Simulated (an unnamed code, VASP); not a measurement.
**One calculation of Al2O5, two programs**

Contents of INCAR:

```
ALGO = Normal
EDIFF = 1E-7
EDIFFG = -0.08
ENCUT = 600
GGA = PE
IBRION = 2
ISIF = 3
ISMEAR = 0
LASPH = T
LCHARG = F
LREAL = F
LWAVE = F
NELM = 80
NSW = 36
PREC = Accurate
SIGMA = 0.2
```

The input KPOINTS:

```
k-points
0
Gamma
  5 5 4
```

Contents of POSCAR:

```
Al2O5
1.0
    6.1808368300     -1.5185457700      0.0000000000
    6.1808368300      1.5185457700      0.0000000000
   -0.7039849600      0.0000000000      4.8553001400
Al O
2 5
Direct
    0.1377999900      0.1377999900      0.8967000100
    0.8622000100      0.8622000100      0.1032999900
    0.0000000000      0.0000000000      0.0000000000
    0.6093999700      0.6093999700      0.6330000200
    0.3906000300      0.3906000300      0.3669999800
    0.3025999900      0.3025999900      0.8460000000
    0.6974000100      0.6974000100      0.1540000000
```

Input for the unnamed code:

```yaml
crystal:
  lattice:
    - [6.18083683, -1.51854577, 0.0]
    - [6.18083683, 1.51854577, 0.0]
    - [-0.70398496, 0.0, 4.85530014]
  atoms:
    - { symbol: Al, position: [0.13779999, 0.13779999, 0.89670001] }
    - { symbol: Al, position: [0.86220001, 0.86220001, 0.10329999] }
    - { symbol: O, position: [0.0, 0.0, 0.0] }
    - { symbol: O, position: [0.60939997, 0.60939997, 0.63300002] }
    - { symbol: O, position: [0.39060003, 0.39060003, 0.36699998] }
    - { symbol: O, position: [0.30259999, 0.30259999, 0.846] }
    - { symbol: O, position: [0.69740001, 0.69740001, 0.154] }
basis:
  ecutwfc: 420
kpoints:
  mp_grid: { grid: [5, 5, 4] }
hamiltonian:
  xc: pbe
scf:
  occupations: { method: gaussian, width: 0.2 }
  lower_state_search: "off"
output:
  forces: true
  stress: true
  eigenvalues: true
relax:
  adjacent_minimum: "off"
  f_tol: 0.08
  max_steps: 16
  cell: { stress_tol: 0.8 }
```

Change from the starting cell: species swapped into the V2O5 type (C2/m, No. 12).

Alike in both runs: task relaxation of cell and atoms; functional PBE; k mesh 5 × 5 × 4; occupations gaussian, width 0.2 eV; no spin polarisation.

|  | VASP | unnamed code |
| --- | --- | --- |
| version | VASP 6.6.1 | unnamed code |
| potentials or method | VASP PAW PBE potentials, release 64 (Al, O), cutoff 600 eV | scalar-relativistic, plane waves, PAW |
| valence electrons in the cell | 36 | 36 |

The unnamed code gave:

* gap on the k mesh at the Fermi level, each at its own relaxed structure (eV): 1.45
* relaxed volume (Å³/atom): 9.60
* relaxed length of the cell vector where the two differ most in proportion (Å): 6.076

**Question.** Which values does VASP return?

**Answer.** gap on the k mesh at the Fermi level, each at its own relaxed structure (eV): 1.27; relaxed volume (Å³/atom): 9.61; relaxed length of the cell vector where the two differ most in proportion (Å): 6.105.

The k mesh is coarse, so the values compare programs but aren't converged. Noted on VASP's run: the volume moved by over 15 %.

How long it took:

|  | unnamed code | VASP |
| --- | --- | --- |
| wall time | 37 s | not given |
| run on | 1 thread | 1 core |
| processor | Intel Xeon 6975P-C (Granite Rapids) | Intel Xeon 6975P-C (Granite Rapids) |
| launch command | `dft run input.yaml --threads 1 --pin off --max-ram 2560MiB --backend cpu --events-out ev --progress --plain --runs-dir out` | `mpirun -np 1 vasp_std > vasp.out` |

Each time is that of a single run on a host shared with other jobs, which can slow it. The unnamed code's time covers its whole relaxation, of 15 steps. The unnamed code was a development build.
